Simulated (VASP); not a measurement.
Wanted: the native input for a VASP 6.6.1 run.

* Task: single point
* Functional: PBE
* Potentials or basis: VASP PAW PBE potentials, release 64 (Si, Li_sv)
* Cutoff: 520 eV
* k mesh: 2 × 2 × 2
* Occupations: gaussian, width 0.05 eV
* Spin: collinear spin, zero start
* Starting moments: [0.0, 0.0, 0.0, 0.0, 0.0, 0.0, 0.0, 0.0, 0.0, 0.0, 0.0, 0.0, 0.0, 0.0, 0.0, 0.0, 0.0] μB
* Dipole correction: no
* Further INCAR settings: LREAL = Auto; ALGO = Normal; EDIFF = 1e-06; NBANDS = 52

The structure of LiSi16 (a cell with a defect) lies in POSCAR:

```
LiSi16
1.0
    0.0000000000      5.4300000000      5.4300000000
    5.4300000000      0.0000000000      5.4300000000
    5.4300000000      5.4300000000      0.0000000000
Si Li
16 1
Direct
   -0.0014149171     -0.0016639042      0.0010355433
    0.1168416206      0.1204812155      0.1342845304
    0.0027228361      0.0060611418      0.5059359116
    0.1290903315      0.1289505525      0.6288245856
   -0.0216007366      0.5049419890      0.0048171271
    0.1169058932      0.6237852670      0.1236593002
   -0.0014151013      0.5011615101      0.4982101289
    0.1168412523      0.6344097606      0.6203561694
    0.5012777164     -0.0177948435      0.0046804788
    0.6240393186      0.1165518416      0.1237717311
    0.5012283610     -0.0016791897      0.4981942910
    0.6309972376      0.1202819521      0.6201561694
    0.4917642726      0.4913049724     -0.0088213628
    0.6123903315      0.6161186924      0.1159932781
    0.5012772560      0.5048061694      0.4820796501
    0.6240391344      0.6238980663      0.6164255064
    0.3406856354      0.3441574586      0.8440320442
```

The input as run:

INCAR

```
SYSTEM = LiSi16
PREC = Accurate
ENCUT = 520
EDIFF = 1E-6
ISMEAR = 0
SIGMA = 0.05
LREAL = Auto
LASPH = .True.
NELM = 150
ALGO = Normal
ISIF = 2
LWAVE = .False.
LCHARG = .True.
ISPIN = 2
MAGMOM = 0 0 0 0 0 0 0 0 0 0 0 0 0 0 0 0 0
LORBIT = 11
GGA = PE
LELF = .True.
LVHAR = .True.
NBANDS = 52
```

KPOINTS

```
regular mesh
0
Gamma
  2 2 2
  0 0 0
```

Potentials or basis: VASP PAW PBE potentials, release 64 (Si, Li_sv).

Launch:

```sh
$ cat potpaw_PBE.64/Si/POTCAR potpaw_PBE.64/Li_sv/POTCAR > POTCAR
$ mpirun -np 1 vasp_std > vasp.out
```

It gave:

The largest force is 0.650 eV/Å, the net moment is 0.00 μB per cell and the valence electrons inside the program's atomic spheres are Si 1.70, 1.69, 1.71 (each value once); Li 2.14.

Caveat: the k points lie up to 0.50 Å⁻¹ apart; no moment was typed at the start, so none could form.

Wall time 7.5 min on 1 thread of Intel(R) Xeon(R) Platinum 8259CL CPU @ 2.50GHz (Skylake/Cascade Lake) (shared host), peak memory 0.67 GiB.
